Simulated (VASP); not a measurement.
Co:

```
CELL_PARAMETERS angstrom
2.50710 0.00000 0.00000
-1.25355 2.17121 0.00000
0.00000 0.00000 4.06860
ATOMIC_POSITIONS crystal
Co 0.33333 0.66667 0.25000
Co 0.66667 0.33333 0.75000
```

* Program: VASP 6.6.1
* Task: relaxation of cell and atoms
* Functional: LDA
* Potentials or basis: VASP PAW LDA potentials, release 64 (Co)
* Cutoff: 600 eV
* k mesh: 14 × 14 × 8
* Occupations: fermi-dirac, width 0.1 eV
* Spin: no spin polarisation

At the start: pressure -31.1 GPa; volume 11.07 Å³/atom.

Question: Where does the relaxation end?

Answer: Over 9 steps the energy falls by 163.9 meV/atom and the volume is 9.61 Å³/atom (-13.2 %); space group P6_3/mmc (No. 194, to 0.05 Å).

The path:
```tsv
step	energy change (eV)	largest force (eV/Å)	pressure (GPa)	volume (Å³)
1	0.0000	0.0000	-31.12	22.15
2	0.4403	0.0000	89.76	15.94
3	-0.3268	0.0000	-1.97	19.34
4	-0.3276	0.0000	-0.46	19.25
5	-0.3276	0.0000	0.40	19.19
6	-0.3277	0.0000	-0.55	19.25
7	-0.3278	0.0000	-0.34	19.24
8	-0.3278	0.0000	0.15	19.21
9	-0.3278	0.0000	0.00	19.22
```

Final structure:
```
Co
1.0
     2.39737    0.00000    0.00000
    -1.19868    2.07618    0.00000
     0.00000    0.00000    3.86097
Co
2
Cartesian
  0.0000 1.3841 0.9652
  1.1987 0.6921 2.8957
```

Caveat: the volume moved by -13 % from the deposited cell, more than functionals usually miss; the run has no spin polarisation.

The LDA cell relaxation behind this (2 atoms in its input) took 1.9 min on one MPI rank of AMD EPYC 7R13 (Zen 3). The command was `mpirun -np 1 vasp_std > vasp.out`. The host was shared with other jobs, which can slow a run.
